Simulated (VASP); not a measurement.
# SiSbAu2N3 (P-62m) in VASP: a series of runs, part 2 of 2

VASP 6.6.1.

### Step 3. Single point, PBE

This run uses another cell than the first one, of 15.75 Å³/atom.

INCAR reads:

```
SYSTEM = SiSbAu2N3
PREC     = Accurate       ! precision mode
ENCUT    = 600            ! plane-wave cutoff, eV
EDIFF    = 1E-6           ! SCF threshold, eV
ISMEAR   = 0              ! smearing method
SIGMA    = 0.15           ! smearing width, eV
LREAL    = .FALSE.        ! projectors in reciprocal space
LASPH    = .TRUE.         ! aspherical terms in the spheres
NELM     = 120            ! most SCF steps
ALGO     = Normal         ! electronic algorithm
ISIF     = 2              ! what is computed and relaxed
LWAVE    = .FALSE.        ! write WAVECAR
LCHARG   = .TRUE.         ! write CHGCAR
GGA      = PE             ! functional
LELF     = .TRUE.         ! ELF
LVHAR    = .TRUE.       
NBANDS   = 32             ! bands
GGA_COMPAT= .FALSE.
```

KPOINTS reads:

```
Automatic mesh
0
G
  3 3 2
  0 0 0
```

POSCAR reads:

```
SiSbAu2N3
1.0
    4.8692063744     -0.0000000032      0.0000000000
   -2.4346031845      4.2168564181      0.0000000000
    0.0000000000      0.0000000000      5.3683040576
Si Sb Au N
1 1 2 3
Direct
    0.0000000000      0.0000000000      0.0000000000
    0.0000000000      0.0000000000      0.5000000000
    0.3333333333      0.6666666667      0.5000000000
    0.6666666667      0.3333333333      0.5000000000
    0.6407942135      0.0000000000      0.0000000000
    0.0000000000      0.6407942135      0.0000000000
    0.3592057865      0.3592057865      0.0000000000
```

Potentials or basis: VASP PAW PBE potentials, release 64 (Si, Sb, Au, N).

The run is started by

```console
$ cat potpaw_PBE.64/Si/POTCAR potpaw_PBE.64/Sb/POTCAR potpaw_PBE.64/Au/POTCAR potpaw_PBE.64/N/POTCAR > POTCAR
$ mpirun -np 1 vasp_std > vasp.out
```

OUTCAR:

```text
SYSTEM = SiSbAu2N3
   PREC = Accurate
   ENCUT = 600
   EDIFF = 1E-6
   ISMEAR = 0
   LREAL = .FALSE.
   LASPH = .TRUE.
   NELM = 120
   ISIF = 2
   GGA = PE

 ion  position               nearest neighbor table
   1  0.000  0.000  0.000-   7 1.75   5 1.75   6 1.75   2 2.68   2 2.68
   2  0.000  0.000  0.500-   1 2.68   1 2.68   4 2.81   3 2.81   4 2.81   3 2.81   4 2.81   3 2.81

   3  0.333  0.667  0.500-   4 2.81   4 2.81   2 2.81   2 2.81   2 2.81   4 2.81
   4  0.667  0.333  0.500-   3 2.81   3 2.81   2 2.81   2 2.81   2 2.81   3 2.81
   5  0.641  0.000  0.000-   1 1.75
   6  0.000  0.641  0.000-   1 1.75
   7  0.359  0.359  0.000-   1 1.75

  LATTYP: Found a hexagonal cell.
 ALAT       =     4.8692063744
 C/A-ratio  =     1.1025008276

  Lattice vectors:

 A1 = (   4.8692063744,  -0.0000000032,   0.0000000000)
 A2 = (  -2.4346031845,   4.2168564181,   0.0000000000)
 A3 = (   0.0000000000,   0.0000000000,   5.3683040576)

Analysis of symmetry for initial positions (statically):
=====================================================================
 Subroutine PRICEL returns:
 Original cell was already a primitive cell.

 Routine SETGRP: Setting up the symmetry group for a
 hexagonal supercell.

 Subroutine GETGRP returns: Found 12 space group operations
 (whereof 12 operations were pure point group operations)
 out of a pool of 24 trial point group operations.

The static configuration has the point symmetry D_3h.

Analysis of symmetry for dynamics (positions and initial velocities):
=====================================================================
 Subroutine PRICEL returns:
 Original cell was already a primitive cell.

 Routine SETGRP: Setting up the symmetry group for a
 hexagonal supercell.

 Subroutine GETGRP returns: Found 12 space group operations
[... 114 lines left out ...]
     AMIX_MAG =   1.60;   BMIX_MAG =  1.00
  volume/ion in A,a.u.               =      15.75       106.26
  Fermi-wavevector in a.u.,A,eV,Ry     =   1.223393  2.311878 20.363717  1.496691
  Thomas-Fermi vector in A             =   2.358506
   LORBIT       =      0    0 simple, 1 ext, 2 COOP (PROOUT), +10 PAW based schemes
   GGA     = PE    functional components
   LHFCALC =     F    Hartree Fock is set to
   AEXX    =    0.0000 exact exchange contribution
   IVDW    =     0    specifies the selected vdW correction
   LEPSILON=     F    determine dielectric tensor
   LRPA    =     F    only Hartree local field effects (RPA)
 non-spin polarized calculation
 Gauss-broadening in eV      SIGMA  =   0.15
  energy-cutoff  :      600.00
  volume of cell :      110.23
 maximum number of plane-waves:      3702
 NGX is ok and might be reduce to    40

 number of electron      46.0000000 magnetization

 Free energy of the ion-electron system (eV)
  ---------------------------------------------------
  ext. energy  EPLUGINS =         0.00000000
  ---------------------------------------------------
  free energy    TOTEN  =       -30.93559301 eV

  energy without entropy =      -30.86485010  energy(sigma->0) =      -30.90022156

 E-fermi :   5.6292     XC(G=0): -10.9368

 val. band max:        5.6172182630   @ k =   0.3333  -0.0000   0.5000
 cond. band min:       5.9216159026   @ k =   0.3333   0.3333   0.5000
 fundamental gap:      0.3043976396
 Fermi energy:         5.6291922067

 k-point     1 :       0.0000    0.0000    0.0000
  band No.  band energies     occupation
      1      -9.3567      2.00000
      2      -6.8196      2.00000
      3      -6.8196      2.00000
      4      -4.7825      2.00000
      5       0.2821      2.00000
      6       0.2821      2.00000
[... 199 lines left out ...]
     31      11.8436      0.00000
     32      13.6615      0.00000

------------------------ aborting loop because EDIFF is reached ----------------------------------------

  FORCE on cell =-STRESS in cart. coord.  units (eV):
  Direction    XX          YY          ZZ          XY          YZ          ZX
  --------------------------------------------------------------------------------------
  -------------------------------------------------------------------------------------
  Total        0.1453107      0.1453107     -0.0777098     -0.0000000     -0.0000000      0.0000000
  in kB        2.1121472      2.1121472     -1.1295421     -0.0000000     -0.0000000      0.0000000
  external PRESSURE =       1.0315841 kB  Pullay stress =       0.0000000 kB

 VOLUME and BASIS-vectors are now :
 -----------------------------------------------------------------------------
  energy-cutoff  :      600.00
  volume of cell :      110.23
      direct lattice vectors                 reciprocal lattice vectors
     4.869206374 -0.000000003  0.000000000     0.205372277  0.118571739  0.000000000
    -2.434603184  4.216856418  0.000000000     0.000000000  0.237143479  0.000000000
     0.000000000  0.000000000  5.368304058     0.000000000  0.000000000  0.186278569

 POSITION                                       TOTAL-FORCE (eV/Angst)
 -----------------------------------------------------------------------------------
      0.00000      0.00000      0.00000         0.000000      0.000000      0.000000
      0.00000      0.00000      2.68415         0.000000      0.000000      0.000000
      0.00000      2.81124      2.68415         0.000000      0.000000      0.000000
      2.43460      1.40562      2.68415         0.000000      0.000000      0.000000
      3.12016     -0.00000      0.00000         0.017866     -0.000000     -0.000000
     -1.56008      2.70214      0.00000        -0.008933      0.015473      0.000000
      0.87452      1.51472      0.00000        -0.008933     -0.015473     -0.000000
 -----------------------------------------------------------------------------------
    total drift:                               -0.000000     -0.000001      0.000000

  FREE ENERGIE OF THE ION-ELECTRON SYSTEM (eV)
  ---------------------------------------------------
  free  energy   TOTEN  =       -30.9355930102 eV

  energy  without entropy=      -30.8648501044  energy(sigma->0) =      -30.90022156
```

It took 58 s on 1 thread of Intel Xeon 8481C, shared host; peak memory 0.27 GiB.

Results:

- Free energy: -30.9356 eV
- Pressure: 0.1 GPa
- Largest force: 0.018 eV/Å
- Band gap on the k mesh: zero (bands 23 and 24 overlap by 1.17 eV)

Forces on the atoms (eV/Å):
```
Si   0.000  0.000  0.000
Sb   0.000  0.000  0.000
Au   0.000  0.000  0.000
Au   0.000  0.000  0.000
N    0.018  0.000  0.000
N   -0.009  0.015  0.000
N   -0.009 -0.015  0.000
```

Stress tensor (GPa, compression positive):
```
 0.21  0.00  0.00
 0.00  0.21  0.00
 0.00  0.00 -0.11
```

Levels at points of the mesh, in eV from the Fermi level:
```csv
k point,band 19,band 20,band 21,band 22,band 23,band 24,band 25,band 26,band 27,band 28
"(0.00, 0.00, 0.00)",-1.03,-0.13,-0.13,-0.10,1.03,1.03,1.07,2.62,2.62,4.20
"(0.00, 0.00, 0.50)",-1.65,-1.10,-0.66,-0.66,-0.36,1.07,1.07,2.58,2.58,3.90
```

Caveat: the k points lie up to 0.59 Å⁻¹ apart, too coarse for converged energies and pressures of a metal; spin-orbit coupling is left out, which moves the levels of the heavy elements.

### Step 4. Single point, PBE

This run uses another cell than the first one, of 15.83 Å³/atom.

INCAR reads:

```
ALGO = Normal ; EDIFF = 1E-6
ENCUT = 600 ; GGA = PE
GGA_COMPAT = False ; ISIF = 2
ISMEAR = 0 ; LASPH = True
LCHARG = False ; LREAL = False
LWAVE = False ; NBANDS = 32
NELM = 120 ; PREC = Accurate
SIGMA = 0.15
```

KPOINTS reads:

```
k-points
0
Gamma
  3 3 2
```

POSCAR reads:

```
SiSbAu2N3
1.0
    4.8815041867      0.0000000000      0.0000000000
   -2.4407520934      4.2275066344      0.0000000000
    0.0000000000      0.0000000000      5.3707733898
Si Sb Au N
1 1 2 3
Direct
    0.0000000000      0.0000000000      0.5000000000
    0.0000000000      0.0000000000      0.0000000000
    0.3333333333      0.6666666667      0.0000000000
    0.6666666667      0.3333333333      0.0000000000
    0.6428032911      0.0000000000      0.5000000000
    0.0000000000      0.6428032911      0.5000000000
    0.3571967089      0.3571967089      0.5000000000
```

Potentials or basis: VASP PAW PBE potentials, release 64 (Si, Sb, Au, N).

The run is started by

```console
$ cat potpaw_PBE.64/Si/POTCAR potpaw_PBE.64/Sb/POTCAR potpaw_PBE.64/Au/POTCAR potpaw_PBE.64/N/POTCAR > POTCAR
$ mpirun -np 1 vasp_std > vasp.out
```

OUTCAR:

```text
EDIFF = 1E-6
   ENCUT = 600
   GGA = PE
   ISIF = 2
   ISMEAR = 0
   LASPH = True
   LREAL = False
   NELM = 120
   PREC = Accurate

 ion  position               nearest neighbor table
   1  0.000  0.000  0.500-   5 1.74   7 1.74   6 1.74   2 2.69   2 2.69
   2  0.000  0.000  0.000-   1 2.69   1 2.69   4 2.82   3 2.82   4 2.82   3 2.82   4 2.82   3 2.82

   3  0.333  0.667  0.000-   4 2.82   2 2.82   4 2.82   2 2.82   2 2.82   4 2.82
   4  0.667  0.333  0.000-   3 2.82   2 2.82   3 2.82   2 2.82   2 2.82   3 2.82
   5  0.643  0.000  0.500-   1 1.74
   6  0.000  0.643  0.500-   1 1.74
   7  0.357  0.357  0.500-   1 1.74

  LATTYP: Found a hexagonal cell.
 ALAT       =     4.8815041867
 C/A-ratio  =     1.1002291885

  Lattice vectors:

 A1 = (   4.8815041867,   0.0000000000,   0.0000000000)
 A2 = (  -2.4407520934,   4.2275066344,   0.0000000000)
 A3 = (   0.0000000000,   0.0000000000,   5.3707733898)

Analysis of symmetry for initial positions (statically):
[... 168 lines left out ...]
 cond. band min:       5.8474655603   @ k =   0.3333   0.3333   0.5000
 fundamental gap:      0.3089454574
 Fermi energy:         5.5459196821

 k-point     1 :       0.0000    0.0000    0.0000
  band No.  band energies     occupation
      1      -9.4203      2.00000
      2      -6.9072      2.00000
      3      -6.9072      2.00000
      4      -4.8183      2.00000
      5       0.2478      2.00000
      6       0.2478      2.00000
[... 199 lines left out ...]
     31      11.7781      0.00000
     32      13.5683      0.00000

------------------------ aborting loop because EDIFF is reached ----------------------------------------

  FORCE on cell =-STRESS in cart. coord.  units (eV):
  Direction    XX          YY          ZZ          XY          YZ          ZX
  --------------------------------------------------------------------------------------
  -------------------------------------------------------------------------------------
  Total        0.0227642      0.0227642     -0.2005511     -0.0000000      0.0000000     -0.0000000
  in kB        0.3290694      0.3290694     -2.8990848     -0.0000000      0.0000000     -0.0000000
  external PRESSURE =      -0.7469820 kB  Pullay stress =       0.0000000 kB

 VOLUME and BASIS-vectors are now :
 -----------------------------------------------------------------------------
  energy-cutoff  :      600.00
  volume of cell :      110.83
      direct lattice vectors                 reciprocal lattice vectors
     4.881504187  0.000000000  0.000000000     0.204854889  0.118273026  0.000000000
    -2.440752093  4.227506634  0.000000000     0.000000000  0.236546051  0.000000000
     0.000000000  0.000000000  5.370773390     0.000000000  0.000000000  0.186192924

 POSITION                                       TOTAL-FORCE (eV/Angst)
 -----------------------------------------------------------------------------------
      0.00000      0.00000      2.68539         0.000000     -0.000000      0.000000
      0.00000      0.00000      0.00000         0.000000     -0.000000      0.000000
     -0.00000      2.81834      0.00000         0.000000     -0.000000      0.000000
      2.44075      1.40917      0.00000         0.000000     -0.000000      0.000000
      3.13785      0.00000      2.68539        -0.049436     -0.000000      0.000000
     -1.56892      2.71746      2.68539         0.024718     -0.042813      0.000000
      0.87183      1.51005      2.68539         0.024718      0.042813      0.000000
 -----------------------------------------------------------------------------------
    total drift:                               -0.000001     -0.000001      0.000000

  FREE ENERGIE OF THE ION-ELECTRON SYSTEM (eV)
  ---------------------------------------------------
  free  energy   TOTEN  =       -30.9359924714 eV

  energy  without entropy=      -30.8663115451  energy(sigma->0) =      -30.90115201
```

OSZICAR:

```text
N       E                     dE             d eps       ncg     rms          rms(c)
DAV:   1     0.275114624604E+03    0.27511E+03   -0.23272E+04   384   0.146E+03
DAV:   2    -0.208774396945E+02   -0.29599E+03   -0.27888E+03   464   0.293E+02
DAV:   3    -0.408010869127E+02   -0.19924E+02   -0.18967E+02   472   0.784E+01
DAV:   4    -0.411629748192E+02   -0.36189E+00   -0.36073E+00   448   0.112E+01
DAV:   5    -0.411698769322E+02   -0.69021E-02   -0.69006E-02   464   0.150E+00    0.228E+01
DAV:   6    -0.466980450393E+02   -0.55282E+01   -0.13841E+02   560   0.763E+01    0.379E+01
DAV:   7    -0.321562322397E+02    0.14542E+02   -0.25412E+01   408   0.296E+01    0.122E+01
DAV:   8    -0.309646141199E+02    0.11916E+01   -0.79669E+00   424   0.168E+01    0.278E+00
DAV:   9    -0.309507143745E+02    0.13900E-01   -0.71594E-01   416   0.479E+00    0.130E+00
DAV:  10    -0.309419706962E+02    0.87437E-02   -0.72420E-02   448   0.146E+00    0.781E-01
DAV:  11    -0.309360619165E+02    0.59088E-02   -0.10887E-02   424   0.737E-01    0.315E-01
DAV:  12    -0.309360562287E+02    0.56878E-05   -0.38243E-03   392   0.352E-01    0.116E-01
DAV:  13    -0.309360133214E+02    0.42907E-04   -0.46442E-04   432   0.130E-01    0.458E-02
DAV:  14    -0.309360077833E+02    0.55382E-05   -0.11645E-04   456   0.654E-02    0.348E-02
DAV:  15    -0.309359922700E+02    0.15513E-04   -0.47446E-05   456   0.390E-02    0.127E-02
DAV:  16    -0.309359924714E+02   -0.20136E-06   -0.58433E-06   432   0.152E-02
   1 F= -.30935992E+02 E0= -.30901152E+02  d E =-.696809E-01
```

stdout:

```text
POSCAR found type information on POSCAR SiSbAuN
 POSCAR found :  4 types and       7 ions
 scaLAPACK will be used
 LDA part: xc-table for (Slater+PW92), standard interpolation
 POSCAR, INCAR and KPOINTS ok, starting setup
 FFT: planning ... GRIDC
 FFT: planning ... GRID_SOFT
 FFT: planning ... GRID
 WAVECAR not read
 entering main loop
```

It took 33 s on 1 thread of Intel Xeon 8481C, shared host; peak memory 0.27 GiB.

Results:

```yaml
Free_energy: -30.9360 eV
Pressure: -0.1 GPa
Largest_force: 0.049 eV/Å
Band_gap_on_the_k_mesh: zero (bands 23 and 24 overlap by 1.15 eV)
```

Forces on the atoms (eV/Å):
```
Si   0.000  0.000  0.000
Sb   0.000  0.000  0.000
Au   0.000  0.000  0.000
Au   0.000  0.000  0.000
N   -0.049  0.000  0.000
N    0.025 -0.043  0.000
N    0.025  0.043  0.000
```

Stress tensor (GPa, compression positive):
```
 0.03  0.00  0.00
 0.00  0.03  0.00
 0.00  0.00 -0.29
```

Levels at points of the mesh, in eV from the Fermi level:
| k point | band 21 | band 22 | band 23 | band 24 | band 25 | band 26 |
| --- | --- | --- | --- | --- | --- | --- |
| (0.00, 0.00, 0.00) | -0.13 | -0.11 | 1.01 | 1.01 | 1.12 | 2.59 |
| (0.00, 0.00, 0.50) | -0.65 | -0.65 | -0.37 | 1.04 | 1.04 | 2.56 |

Caveat: the k points lie up to 0.58 Å⁻¹ apart, too coarse for converged energies and pressures of a metal; spin-orbit coupling is left out, which moves the levels of the heavy elements.

### Step 5. Summary

| cell | gap on the mesh (eV) | pressure (GPa) | largest force (eV/Å) |
| --- | --- | --- | --- |
| a = 3.917, b = 3.917, c = 10.384 Å, angles 90.0, 90.0, 120.0°, 7 atoms, atomic positions A | none | 0.0 | 0.04 |
| a = 4.869, b = 4.869, c = 5.368 Å, angles 90.0, 90.0, 120.0°, 7 atoms, atomic positions B | none | 0.1 | 0.02 |
| a = 4.882, b = 4.882, c = 5.371 Å, angles 90.0, 90.0, 120.0°, 7 atoms, atomic positions C | none | -0.1 | 0.05 |

Alike in all rows: task single point; level PBE; potentials or basis VASP PAW PBE potentials, release 64 (Si, Sb, Au, N); no spin polarisation; k mesh 3 × 3 × 2; cutoff (eV) 600; smearing gaussian 0.15 eV.

Caveats: all runs use coarse meshes; spin-orbit coupling is left out, which moves the levels of the heavy elements.

Total energies depend on the potentials used, so only differences within one code and one set of settings carry meaning.

The gap in the log of VASP goes by the Fermi energy; the results here count the filled bands.